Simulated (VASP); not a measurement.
Write the native input for VASP 6.6.1 that does the following.

* Task: single point
* Functional: PBE
* Dispersion: D3(BJ)
* Potentials or basis: VASP PAW PBE potentials, release 64 (O_h, H_h)
* Cutoff: 1000 eV
* k mesh: 1 × 1 × 1
* Occupations: gaussian, width 0.005 eV
* Spin: no spin polarisation
* Dipole correction: no
* Further INCAR settings: ALGO = Normal; EDIFF = 1e-06; NBANDS = 11; ISYM = 0; NELMDL = -8

The structure of OH2 lies in POSCAR:

```
H2O
1.0
   14.0000000000      0.0000000000      0.0000000000
    0.0000000000     14.5000000000      0.0000000000
    0.0000000000      0.0000000000     15.0000000000
O H
1 2
Direct
    0.5015706028      0.5213925750      0.5003032802
    0.4455958943      0.4820348598      0.4991661974
    0.5546940187      0.4785039097      0.5008392412
```

These files were run (other wordings do the same):

INCAR

```
ALGO     = Normal         # electronic algorithm
EDIFF    = 1E-6           # SCF threshold, eV
ENCUT    = 1000           # plane-wave cutoff, eV
GGA      = PE             # functional
GGA_COMPAT= F            
ISIF     = 2              # what is computed and relaxed
ISMEAR   = 0              # smearing method
ISYM     = 0            
IVDW     = 12             # dispersion correction
LASPH    = T              # aspherical terms in the spheres
LCHARG   = T              # write CHGCAR
LELF     = T              # ELF
LREAL    = F              # projectors in reciprocal space
LVHAR    = T            
LWAVE    = F              # write WAVECAR
NBANDS   = 11             # bands
NELM     = 120            # most SCF steps
NELMDL   = -8           
PREC     = Accurate       # precision mode
SIGMA    = 0.005          # smearing width, eV
```

KPOINTS

```
k-points
0
Gamma
  1 1 1
```

Potentials or basis: VASP PAW PBE potentials, release 64 (O_h, H_h).

Launch:

```console
$ cat potpaw_PBE.64/O_h/POTCAR potpaw_PBE.64/H_h/POTCAR > POTCAR
$ mpirun -np 1 vasp_gam > vasp.out
```

It gave:

| Quantity | Value |
| --- | --- |
| Largest force | 0.014 eV/Å |
| Gap between the frontier levels | 6.25 eV |
| Dispersion energy per atom | -0.003 eV |

Run time: 8.9 min on 1 thread of Intel(R) Xeon(R) Platinum 8375C CPU @ 2.90GHz (Ice Lake), with other jobs on the host, peak memory 4.8 GiB.
